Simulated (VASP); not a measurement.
The system is AlGaN2.

```xyz
4
Lattice="2.7525 0.0000 0.0000 0.0000 2.7525 0.0000 0.0000 0.0000 3.8964" Properties=species:S:1:pos:R:3 pbc="T T T"
Al    0.0000    0.0000    0.0000
N     0.0000    0.0000    1.9482
N     1.3762    1.3762    0.0000
Ga    1.3762    1.3762    1.9482
```

This cell differs from its parent crystal: strain -5.8%.

Base run:

```yaml
Program: VASP 6.6.1
Functional: r2SCAN
Potentials_or_basis: VASP PAW PBE potentials, release 64 (Al, N, Ga_d)
Cutoff: 520 eV
k_mesh: 8 × 8 × 6
Occupations: gaussian, width 0.01 eV
Spin: no spin polarisation
```

Its results: band gap on the k mesh 3.04 eV, indirect (least direct gap 4.80 eV); pressure 69.8 GPa.

Problem. The run is repeated on the same cell with these changes: functional from r2SCAN to PBE; occupations from gaussian, width 0.01 eV to fermi-dirac, width 0.02 eV. What comes out?

Solution. Band gap on the k mesh 2.43 eV, indirect (least direct gap 4.11 eV); pressure 76.4 GPa.

Caveats: the PAW data sets were made with another functional, which shifts forces and pressure a little (some runs).

A k mesh can miss the band edges.

Wall-clock times with 4 atoms in the input: PBE single point, 12 s; r2SCAN single point, 50 s. They ran on one MPI rank of AMD EPYC 9R45 (Zen 5). Launch command: `mpirun -np 1 vasp_std > vasp.out`. Each time covers all that its run computed. The hosts were shared with other jobs, which can slow a run.
